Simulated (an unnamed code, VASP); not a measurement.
**One calculation of YPd3, two programs**

INCAR

```
SYSTEM = YPd3
PREC = Accurate
ENCUT = 500
EDIFF = 1E-7
ISMEAR = 0
SIGMA = 0.1
LREAL = .FALSE.
LASPH = .TRUE.
NELM = 120
ALGO = Normal
ISIF = 3
LWAVE = .FALSE.
LCHARG = .FALSE.
GGA = PS
IBRION = 2
NSW = 70
EDIFFG = -0.005
GGA_COMPAT = .FALSE.
NELMIN = 4
```

The input KPOINTS:

```
regular mesh
0
G
  10 10 10
  0 0 0
```

POSCAR

```
YPd3
1.0
    4.1283533758      0.0000000000      0.0000000000
    0.0000000000      4.1283533758      0.0000000000
    0.0000000000      0.0000000000      4.1283533758
Y Pd
1 3
Direct
    0.0000000000      0.0000000000      0.0000000000
    0.0000000000      0.5000000000      0.5000000000
    0.5000000000      0.0000000000      0.5000000000
    0.5000000000      0.5000000000      0.0000000000
```

Input for the unnamed code:

```yaml
crystal:
  lattice:
    - [4.1283533758, 0.0, 0.0]
    - [0.0, 4.1283533758, 0.0]
    - [0.0, 0.0, 4.1283533758]
  atoms:
    - { symbol: "Y", position: [0.0, 0.0, 0.0] }
    - { symbol: Pd, position: [0.0, 0.5, 0.5] }
    - { symbol: Pd, position: [0.5, 0.0, 0.5] }
    - { symbol: Pd, position: [0.5, 0.5, 0.0] }
basis:
  ecutwfc: 420
kpoints:
  mp_grid: { grid: [10, 10, 10] }
hamiltonian:
  xc: pbesol
scf:
  occupations: { method: gaussian, width: 0.1 }
output:
  forces: true
  stress: true
  eigenvalues: true
relax:
  adjacent_minimum: "off"
  f_tol: 0.005
  max_steps: 50
  cell: { stress_tol: 0.05 }
```

Alike in both runs: task relaxation of cell and atoms; functional PBEsol; k mesh 10 × 10 × 10; occupations gaussian, width 0.1 eV; no spin polarisation.

|  | VASP | unnamed code |
| --- | --- | --- |
| version | VASP 6.6.1 | unnamed code |
| potentials or method | VASP PAW PBE potentials, release 64 (Y_sv, Pd) | scalar-relativistic, plane waves, PAW |
| plane-wave cutoff (eV) | 500 | 420 |
| valence electrons in the cell | 41 | 65 |

VASP gave:

```
gap on the k mesh at the Fermi level, each at its own relaxed structure (eV)  : none
relaxed volume (Å³/atom)                                                      : 16.68
relaxed length of the cell vector where the two differ most in proportion (Å) : 4.056
```

Estimate the unnamed code's values.

gap on the k mesh at the Fermi level, each at its own relaxed structure (eV): none; relaxed volume (Å³/atom): 16.69; relaxed length of the cell vector where the two differ most in proportion (Å): 4.057.

VASP's potentials were made for PBE, not for PBEsol. A gap of «none» marks a metal or a gap that the smearing closes. VASP's potentials hold 41 valence electrons a cell and the unnamed code's 65, so a difference there can come from the potentials and not from the codes.
